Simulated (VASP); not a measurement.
A run of VASP 6.6.1 is set up as follows.

Contents of INCAR:

```
ALGO = Normal
EDIFF = 1E-6
EDIFFG = -0.005
ENCUT = 600
GGA = PS
IBRION = 2
ISIF = 3
ISMEAR = -1
LASPH = T
LCHARG = F
LREAL = F
LWAVE = F
NELM = 80
NSW = 80
PREC = Accurate
SIGMA = 0.02
```

Contents of KPOINTS:

```
k-points
0
Gamma
  6 6 6
```

File POSCAR:

```
BaTiO3
1.0
    3.9725052411      0.0000000000      0.0000000000
    0.0000000000      2.8904445217      2.9153854257
    0.0000000000     -2.8904445217      2.9153854257
Ba Ti O
1 1 3
Direct
    0.0000000000      0.0082750975      0.0082750975
    0.5000000000      0.5244580692      0.5244580692
    0.5000000000      0.9731675936      0.4899429173
    0.5000000000      0.4899429173      0.9731675936
    0.0000000000      0.4840563224      0.4840563224
```

Potentials or basis: VASP PAW PBE potentials, release 64 (Ba_sv, Ti_sv, O).

Command:

```console
$ cat potpaw_PBE.64/Ba_sv/POTCAR potpaw_PBE.64/Ti_sv/POTCAR potpaw_PBE.64/O/POTCAR > POTCAR
$ mpirun -np 1 vasp_std > vasp.out
```

Task: What does it give for the relaxed cell?

Result: a = 3.960 Å, b = 4.025 Å, c = 4.025 Å, α = 89.77°, β = 90.00°, γ = 90.00°.

Task: Predict the band gap on the k mesh.

Result: 2.10 eV (least direct gap 2.47 eV).

Task: Predict the relaxed volume.

Result: 12.83 Å³/atom.

Final structure:
```cif
data_structure
_symmetry_space_group_name_H-M 'P 1'
_symmetry_Int_Tables_number 1
_cell_length_a 3.9600
_cell_length_b 4.0245
_cell_length_c 4.0245
_cell_angle_alpha 89.770
_cell_angle_beta 90.000
_cell_angle_gamma 90.000
_cell_volume 64.14
loop_
_atom_site_label
_atom_site_type_symbol
_atom_site_fract_x
_atom_site_fract_y
_atom_site_fract_z
_atom_site_occupancy
Ba1 Ba 0.00000 0.00333 0.00333 1
Ti1 Ti 0.50000 0.51731 0.51731 1
O1 O 0.50000 0.98047 0.49070 1
O2 O 0.50000 0.49070 0.98047 1
O3 O 0.00000 0.48809 0.48809 1
```

Caveat: the PAW data sets were made with another functional, which shifts forces and pressure a little; spin-orbit coupling is left out, which moves the levels of the heavy elements. A k mesh can miss the band edges.

Timing: the PBEsol cell relaxation behind this (5 atoms in its input) took 16 min of wall time on one MPI rank of Intel Xeon Platinum 8259CL (Skylake/Cascade Lake). The host was shared, so the time is rough.
